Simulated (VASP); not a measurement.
# Si4C (P-62m) in VASP: notebook

The runs below take Si4C through single point, relaxation of cell and atoms, with PBE.

Program: VASP 6.6.1. These are calculated values, not measurements. Logs are shortened: lines on timing, memory, paths and dates and some standing lists are left out, and cuts for length are marked.

## 1. The cell of the first run

The structure is hexagonal, space group P-62m (No. 189). The conventional cell has a = 4.798 Å, b = 4.798 Å, c = 3.737 Å, α = 90.00°, β = 90.00°, γ = 120.00°. Si (site symmetry -62m) has 3 Si at 1.69 Å and 2 C at 1.87 Å within 2.2 Å. Si (site symmetry m2m) has 1 Si at 1.69 Å within 2.2 Å. C (site symmetry -62m) has 8 Si at 1.87 to 2.52 Å within 2.6 Å.

The cell was generated, and may not be a known phase.

## 2. Single point, PBE

Contents of INCAR:

```
SYSTEM = Si4C
PREC = Accurate
ENCUT = 520
EDIFF = 1E-7
ISMEAR = 0
SIGMA = 0.1
LREAL = .False.
LASPH = .True.
NELM = 60
ALGO = Normal
ISIF = 2
LWAVE = .False.
LCHARG = .True.
GGA = PE
LELF = .True.
LVHAR = .True.
NBANDS = 18
```

Contents of KPOINTS:

```
Automatic mesh
0
Gamma
  6 6 6
  0 0 0
```

Contents of POSCAR:

```
Si4C
1.0
    4.7984362600      0.0000000000      0.0000000000
   -2.3992181300      4.1555677000      0.0000000000
    0.0000000000      0.0000000000      3.7371093600
Si C
4 1
Direct
    0.0000000000      0.0000000000      0.0000000000
    0.6479349300      0.0000000000      0.0000000000
    0.0000000000      0.6479349300      0.0000000000
    0.3520650700      0.3520650700      0.0000000000
    0.0000000000      0.0000000000      0.5000000000
```

Potentials or basis: VASP PAW PBE potentials, release 64 (Si, C).

On the command line:

```console
$ cat potpaw_PBE.64/Si/POTCAR potpaw_PBE.64/C/POTCAR > POTCAR
$ mpirun -np 1 vasp_std > vasp.out
```

OUTCAR:

```text
SYSTEM = Si4C
   PREC = Accurate
   ENCUT = 520
   EDIFF = 1E-7
   ISMEAR = 0
   LREAL = .False.
   LASPH = .True.
   NELM = 60
   ISIF = 2
   GGA = PE

 ion  position               nearest neighbor table
   1  0.000  0.000  0.000-   2 1.69   3 1.69   4 1.69   5 1.87   5 1.87   2 3.11   3 3.11   4 3.11

   2  0.648  0.000  0.000-   1 1.69   5 2.52   5 2.52   4 2.70   3 2.70   4 2.70   3 2.70   3 2.93
                             4 2.93   1 3.11
   3  0.000  0.648  0.000-   1 1.69   5 2.52   5 2.52   4 2.70   4 2.70   2 2.70   2 2.70   2 2.93
                             4 2.93   1 3.11
   4  0.352  0.352  0.000-   1 1.69   5 2.52   5 2.52   3 2.70   3 2.70   2 2.70   2 2.70   2 2.93
                             3 2.93   1 3.11
   5  0.000  0.000  0.500-   1 1.87   1 1.87   2 2.52   2 2.52   3 2.52   4 2.52   3 2.52   4 2.52

  LATTYP: Found a hexagonal cell.
 ALAT       =     4.7984362600
 C/A-ratio  =     0.7788181727

  Lattice vectors:

 A1 = (   4.7984362600,   0.0000000000,   0.0000000000)
 A2 = (  -2.3992181300,   4.1555677000,   0.0000000000)
 A3 = (   0.0000000000,   0.0000000000,   3.7371093600)

Analysis of symmetry for initial positions (statically):
=====================================================================
 Subroutine PRICEL returns:
 Original cell was already a primitive cell.

 Routine SETGRP: Setting up the symmetry group for a
 hexagonal supercell.

 Subroutine GETGRP returns: Found 12 space group operations
 (whereof 12 operations were pure point group operations)
 out of a pool of 24 trial point group operations.

The static configuration has the point symmetry D_3h.

Analysis of symmetry for dynamics (positions and initial velocities):
=====================================================================
 Subroutine PRICEL returns:
 Original cell was already a primitive cell.

 Routine SETGRP: Setting up the symmetry group for a
 hexagonal supercell.

 Subroutine GETGRP returns: Found 12 space group operations
 (whereof 12 operations were pure point group operations)
 out of a pool of 24 trial point group operations.

The dynamic configuration has the point symmetry D_3h.

 Subroutine INISYM returns: Found 12 space group operations
 (whereof 12 operations are pure point group operations),
 and found     1 'primitive' translations

----------------------------------------------------------------------------------------

                                     Primitive cell

  volume of cell :      74.5188

  direct lattice vectors                    reciprocal lattice vectors
     4.798436260  0.000000000  0.000000000     0.208401226  0.120320504  0.000000000
    -2.399218130  4.155567700  0.000000000     0.000000000  0.240641008  0.000000000
     0.000000000  0.000000000  3.737109360     0.000000000  0.000000000  0.267586496

  length of vectors
     4.798436260  4.798436260  3.737109360     0.240641008  0.240641008  0.267586496

  position of ions in fractional coordinates (direct lattice)
     0.000000000  0.000000000  0.000000000
     0.647934930  0.000000000  0.000000000
     0.000000000  0.647934930  0.000000000
     0.352065070  0.352065070  0.000000000
     0.000000000  0.000000000  0.500000000

  ion indices of the primitive-cell ions
   primitive index   ion index
                 1           1
                 2           2
                 3           3
                 4           4
                 5           5

----------------------------------------------------------------------------------------

 KPOINTS: Automatic mesh

Automatic generation of k-mesh.
 Grid dimensions read from file:
 generate k-points for:    6    6    6

 Generating k-lattice:

  Cartesian coordinates                     Fractional coordinates (reciprocal lattice)
     0.034733538  0.020053417  0.000000000     0.166666667  0.000000000  0.000000000
     0.000000000  0.040106835  0.000000000     0.000000000  0.166666667  0.000000000
     0.000000000  0.000000000  0.044597749     0.000000000  0.000000000  0.166666667

  Length of vectors
     0.040106835  0.040106835  0.044597749

  Shift w.r.t. Gamma in fractional coordinates (k-lattice)
     0.000000000  0.000000000  0.000000000

 Subroutine IBZKPT returns following result:
 ===========================================

 Found     28 irreducible k-points:

 Following reciprocal coordinates:
            Coordinates               Weight
  0.000000  0.000000  0.000000      1.000000
  0.166667  0.000000  0.000000      6.000000
  0.333333 -0.000000  0.000000      6.000000
  0.500000 -0.000000  0.000000      3.000000
  0.166667  0.166667  0.000000      6.000000
  0.333333  0.166667  0.000000     12.000000
[... 16 lines left out ...]
  0.166667  0.000000  0.500000      6.000000
  0.333333 -0.000000  0.500000      6.000000
 [... further k-points ...]
   k-points           NKPTS =     28   k-points in BZ     NKDIM =     28   number of bands    NBANDS=     18
   number of dos      NEDOS =    301   number of ions     NIONS =      5
   total plane-waves  NPLWV =  36288
   dimension x,y,z NGX =    36 NGY =   36 NGZ =   28
   dimension x,y,z NGXF=    72 NGYF=   72 NGZF=   56
   ions per type =               4   1
   NGX,Y,Z   is equivalent  to a cutoff of  12.47, 12.47, 12.46 a.u.
   NGXF,Y,Z  is equivalent  to a cutoff of  24.95, 24.95, 24.91 a.u.
 SYSTEM =  Si4C
   PREC   = accura    normal or accurate (medium, high low for compatibility)
   ISTART =      0    job   : 0-new  1-cont  2-samecut
   ICHARG =      2    charge: 1-file 2-atom 10-const
   ISPIN  =      1    spin polarized calculation?
   LNONCOLLINEAR =      F non collinear calculations
   LSORBIT =      F    spin-orbit coupling
   LASPH  =      T    aspherical Exc in radial PAW
   ENCUT  =  520.0 eV  38.22 Ry    6.18 a.u.   8.92  8.92  6.95*2*pi/ulx,y,z
   NELM   =     60;   NELMIN=  2; NELMDL= -5     # of ELM steps
   EDIFF  = 0.1E-06   stopping-criterion for ELM
   LREAL  =      F    real-space projection
   EDIFFG = 0.1E-05   stopping-criterion for IOM
   NSW    =      0    number of steps for IOM
   IBRION =     -1    ionic relax: 0-MD 1-quasi-New 2-CG
   NFREE  =      0    steps in history (QN), initial steepest desc. (CG)
   ISIF   =      2    stress and relaxation
   ISYM   =      2    0-nonsym 1-usesym 2-fastsym
   POTIM  = 0.5000    time-step for ionic-motion
   TEBEG  =    0.0;   TEEND  =   0.0 temperature during run
   PSTRESS=    0.0 pullay stress
   NELECT =      20.0000    total number of electrons
   NUPDOWN=      -1.0000    fix difference up-down
   EMIN   =  10.00;   EMAX   =-10.00  energy-range for DOS
   EFERMI =   0.00;   METHOD = LEGACY
   ISMEAR =     0;   SIGMA  =   0.10  broadening in eV -4-tet -1-fermi 0-gaus
   EFERMI_NEDOS =   21; number of points for ismear=-14 and -15
   IALGO  =     38    algorithm
   IMIX   =      4    mixing-type and parameters
     AMIX     =   0.40;   BMIX     =  1.00
     AMIX_MAG =   1.60;   BMIX_MAG =  1.00
  volume/ion in A,a.u.               =      14.90       100.58
  Fermi-wavevector in a.u.,A,eV,Ry     =   1.055997  1.995546 15.172273  1.115131
  Thomas-Fermi vector in A             =   2.191217
   LORBIT       =      0    0 simple, 1 ext, 2 COOP (PROOUT), +10 PAW based schemes
   GGA     = PE    functional components
   LHFCALC =     F    Hartree Fock is set to
   AEXX    =    0.0000 exact exchange contribution
   IVDW    =     0    specifies the selected vdW correction
   LEPSILON=     F    determine dielectric tensor
   LRPA    =     F    only Hartree local field effects (RPA)
 non-spin polarized calculation
 Gauss-broadening in eV      SIGMA  =   0.10
  energy-cutoff  :      520.00
  volume of cell :       74.52
 maximum number of plane-waves:      2028
 NGX is ok and might be reduce to    36

 number of electron      20.0000001 magnetization

 Free energy of the ion-electron system (eV)
  ---------------------------------------------------
  ext. energy  EPLUGINS =         0.00000000
  ---------------------------------------------------
  free energy    TOTEN  =        -9.86150429 eV

  energy without entropy =       -9.84913226  energy(sigma->0) =       -9.85531827

 E-fermi :   7.7051     XC(G=0): -10.1743

 val. band max:        7.7029248499   @ k =   0.0000   0.0000   0.1667
 cond. band min:       7.7292740297   @ k =   0.1667   0.1667   0.0000
 fundamental gap:      0.0263491798
 Fermi energy:         7.7050827803

 k-point     1 :       0.0000    0.0000    0.0000
  band No.  band energies     occupation
      1      -8.1686      2.00000
      2      -1.1016      2.00000
      3      -0.5804      2.00000
      4      -0.5804      2.00000
      5       0.3319      2.00000
      6       3.1557      2.00000
[... 10 lines left out ...]
     17      13.4905      0.00000
     18      14.4332      0.00000

 k-point     2 :       0.1667    0.0000    0.0000
  band No.  band energies     occupation
      1      -8.0532      2.00000
      2      -2.0854      2.00000
      3      -0.8012      2.00000
      4       0.0935      2.00000
      5       0.3754      2.00000
      6       2.2765      2.00000
[... 10 lines left out ...]
     17      13.3197      0.00000
     18      13.9299      0.00000

 k-point     3 :       0.3333   -0.0000    0.0000
  band No.  band energies     occupation
      1      -7.7860      2.00000
      2      -3.1234      2.00000
      3      -1.1517      2.00000
      4       0.1600      2.00000
      5       0.4667      2.00000
      6       2.0345      2.00000
[... 10 lines left out ...]
     17      14.0651      0.00000
     18      14.3540      0.00000

 k-point     4 :       0.5000   -0.0000    0.0000
  band No.  band energies     occupation
      1      -7.6264      2.00000
      2      -3.5632      2.00000
      3      -1.2979      2.00000
      4       0.0324      2.00000
      5       0.5146      2.00000
      6       2.0929      2.00000
[... 10 lines left out ...]
     17      12.7690      0.00000
     18      14.6758      0.00000

 k-point     5 :       0.1667    0.1667    0.0000
  band No.  band energies     occupation
      1      -7.8593      2.00000
      2      -2.7883      2.00000
      3      -1.4502      2.00000
      4       0.4432      2.00000
      5       0.6317      2.00000
      6       2.1395      2.00000
[... 10 lines left out ...]
     17      13.6221      0.00000
     18      13.7903      0.00000

 k-point     6 :       0.3333    0.1667    0.0000
  band No.  band energies     occupation
      1      -7.6315      2.00000
      2      -3.3297      2.00000
      3      -2.0442      2.00000
      4       0.5141      2.00000
      5       0.8373      2.00000
      6       2.3324      2.00000
[... 307 lines left out ...]
 k-point    21 :       0.3333    0.3333    0.3333
  band No.  band energies     occupation
      1      -6.6359      2.00000
      2      -3.4315      2.00000
      3      -2.4099      2.00000
      4      -2.4099      2.00000
      5       3.3692      2.00000
      6       3.3692      2.00000
[... 10 lines left out ...]
     17      14.1961      0.00000
     18      14.1961      0.00000

 k-point    22 :       0.0000    0.0000    0.5000
  band No.  band energies     occupation
      1      -6.7952      2.00000
      2      -4.7518      2.00000
      3       0.4406      2.00000
      4       0.4406      2.00000
      5       0.8809      2.00000
      6       3.9040      2.00000
[... 10 lines left out ...]
     17      14.0650      0.00000
     18      14.2415      0.00000

 k-point    23 :       0.1667    0.0000    0.5000
  band No.  band energies     occupation
      1      -6.6487      2.00000
      2      -4.7130      2.00000
      3      -0.9163      2.00000
      4       0.1939      2.00000
      5       1.8850      2.00000
      6       3.1359      2.00000
[... 10 lines left out ...]
     17      13.4302      0.00000
     18      14.0964      0.00000

 k-point    24 :       0.3333   -0.0000    0.5000
  band No.  band energies     occupation
      1      -6.2898      2.00000
      2      -4.6321      2.00000
      3      -2.2101      2.00000
      4      -0.1807      2.00000
      5       1.4434      2.00000
      6       2.6450      2.00000
[... 10 lines left out ...]
     17      13.5459      0.00000
     18      14.9764      0.00000

 [... further k-points ...]

------------------------ aborting loop because EDIFF is reached ----------------------------------------

  FORCE on cell =-STRESS in cart. coord.  units (eV):
  Direction    XX          YY          ZZ          XY          YZ          ZX
  --------------------------------------------------------------------------------------
  -------------------------------------------------------------------------------------
  Total       54.5701209     54.5701209      2.3896063      0.0000000     -0.0000000      0.0000000
  in kB     1173.2744117   1173.2744119     51.3772710      0.0000000     -0.0000000      0.0000000
  external PRESSURE =     799.3086982 kB  Pullay stress =       0.0000000 kB

 VOLUME and BASIS-vectors are now :
 -----------------------------------------------------------------------------
  energy-cutoff  :      520.00
  volume of cell :       74.52
      direct lattice vectors                 reciprocal lattice vectors
     4.798436260  0.000000000  0.000000000     0.208401226  0.120320504  0.000000000
    -2.399218130  4.155567700  0.000000000     0.000000000  0.240641008  0.000000000
     0.000000000  0.000000000  3.737109360     0.000000000  0.000000000  0.267586496

 POSITION                                       TOTAL-FORCE (eV/Angst)
 -----------------------------------------------------------------------------------
      0.00000      0.00000      0.00000         0.000000      0.000000     -0.000000
      3.10907      0.00000      0.00000       -22.258942      0.000000     -0.000000
     -1.55454      2.69254      0.00000        11.129471    -19.276809      0.000000
      0.84468      1.46303      0.00000        11.129471     19.276809      0.000000
      0.00000      0.00000      1.86855         0.000000      0.000000     -0.000000
 -----------------------------------------------------------------------------------
    total drift:                                0.000000      0.000000     -0.000000

  FREE ENERGIE OF THE ION-ELECTRON SYSTEM (eV)
  ---------------------------------------------------
  free  energy   TOTEN  =        -9.8615042902 eV

  energy  without entropy=       -9.8491322595  energy(sigma->0) =       -9.85531827
```

Run time: 40 s. Hardware: 1 thread of Intel Xeon Platinum 8259CL at 2.50GHz (Skylake/Cascade Lake), shared host; peak memory 0.18 GiB.

Results:

* Free energy: -9.8615 eV
* Pressure: 79.9 GPa
* Largest force: 22.259 eV/Å
* Band gap on the k mesh: zero (bands 10 and 11 overlap by 3.47 eV)

Forces on the atoms (eV/Å):
```
Si    0.000   0.000   0.000
Si  -22.259   0.000   0.000
Si   11.129 -19.277   0.000
Si   11.129  19.277   0.000
C     0.000   0.000   0.000
```

Caveat: the stress differs along the axes, from 5 to 117 GPa; forces of over 1 eV/Å act on the atoms, so gaps and moduli don't describe the material at rest.

## 3. Relaxation of cell and atoms, PBE

Contents of INCAR:

```
ALGO     = Normal         # electronic algorithm
EDIFF    = 1E-6           # SCF threshold, eV
EDIFFG   = -0.04          # ionic threshold
ENCUT    = 600            # plane-wave cutoff, eV
GGA      = PE             # functional
IBRION   = 2              # ionic algorithm
ISIF     = 3              # what is computed and relaxed
ISMEAR   = 0              # smearing method
LASPH    = True           # aspherical terms in the spheres
LCHARG   = False          # write CHGCAR
LREAL    = False          # projectors in reciprocal space
LWAVE    = False          # write WAVECAR
NELM     = 80             # most SCF steps
NSW      = 90             # ionic steps
PREC     = Accurate       # precision mode
SIGMA    = 0.1            # smearing width, eV
```

Contents of KPOINTS:

```
k-points
0
Gamma
  6 6 6
```

POSCAR is that of step 2.

Potentials or basis: VASP PAW PBE potentials, release 64 (Si, C).

On the command line:

```console
$ cat potpaw_PBE.64/Si/POTCAR potpaw_PBE.64/C/POTCAR > POTCAR
$ mpirun -np 1 vasp_std > vasp.out
```

Run time: 5.6 min. Hardware: 1 thread of Intel Xeon Platinum 8259CL at 2.50GHz (Skylake/Cascade Lake), shared host; peak memory 0.22 GiB.

The run converged. Its results:

```
Free energy                           : -24.8805 eV
Relaxed volume                        : 16.25 Å³/atom
Relaxed cell                          : a = 5.163 Å, b = 5.163 Å, c = 3.519 Å, α = 90.00°, β = 90.00°, γ = 120.00°
Space group after relaxing (to 0.1 Å) : P6/mmm (No. 191)
Energy gained by relaxing             : 3003.6 meV/atom
Ionic steps                           : 17
Pressure after relaxing               : 0.0 GPa
Largest force after relaxing          : 0.014 eV/Å
Band gap on the k mesh                : zero (bands 10 and 11 overlap by 2.92 eV)
```

Forces in eV/Å, atoms in the order of the input:
```
Si   0.000  0.000  0.000
Si  -0.014  0.000  0.000
Si   0.007 -0.012  0.000
Si   0.007  0.012  0.000
C    0.000  0.000  0.000
```

Stress tensor (GPa, compression positive):
```
 0.08  0.00  0.00
 0.00  0.08  0.00
 0.00  0.00 -0.09
```

The path:
| step | energy change (eV) | largest force (eV/Å) | pressure (GPa) | volume (Å³) |
| --- | --- | --- | --- | --- |
| 1 | 0.0000 | 22.2588 | 79.91 | 74.52 |
| 2 | -8.6460 | 0.6750 | -11.45 | 177.61 |
| 3 | -9.2148 | 0.5997 | -12.07 | 167.56 |
| 4 | -9.7780 | 0.5164 | -12.62 | 158.44 |
| 5 | -13.2882 | 0.1347 | -13.20 | 112.38 |
| 6 | -14.5475 | 0.4911 | -5.29 | 92.43 |
| 7 | -14.5464 | 0.5407 | -4.95 | 92.06 |
| 8 | -14.7820 | 0.6683 | -0.74 | 85.83 |
| 9 | -14.7936 | 0.7120 | 0.64 | 84.32 |
| 10 | -14.8567 | 0.5433 | 0.15 | 83.99 |
| 11 | -14.9652 | 0.2014 | -0.59 | 82.99 |
| 12 | -14.9542 | 0.2226 | 1.58 | 81.01 |
| 13 | -14.9944 | 0.0454 | -0.31 | 82.16 |
| 14 | -15.0040 | 0.0108 | -0.10 | 81.18 |
| 15 | -15.0176 | 0.0158 | -0.37 | 81.61 |
| 16 | -15.0174 | 0.0107 | 0.49 | 80.80 |
| 17 | -15.0180 | 0.0136 | 0.02 | 81.23 |

Final structure:
```
Si C
1.0
     5.16300    0.00000    0.00000
    -2.58150    4.47129    0.00000
     0.00000    0.00000    3.51891
Si C
4 1
Direct
  0.00000 0.00000 0.00000
  0.50111 0.00000 0.00000
  0.00000 0.50111 0.00000
  0.49889 0.49889 0.00000
  0.00000 0.00000 0.50000
```

Levels at points of the mesh, in eV from the Fermi level:
```tsv
k point	band 8	band 9	band 10	band 11	band 12	band 13
(0.00, 0.00, 0.00)	-5.40	-0.98	0.77	1.55	1.55	4.65
(0.50, 0.00, 0.00)	-1.38	-0.46	0.77	0.88	1.70	2.30
(0.00, 0.00, 0.50)	-4.32	-3.57	-2.15	-2.15	0.48	0.48
(0.50, 0.00, 0.50)	-1.88	-1.79	0.08	0.21	0.73	0.81
```

The gap in the log of VASP goes by the Fermi energy; the results here count the filled bands.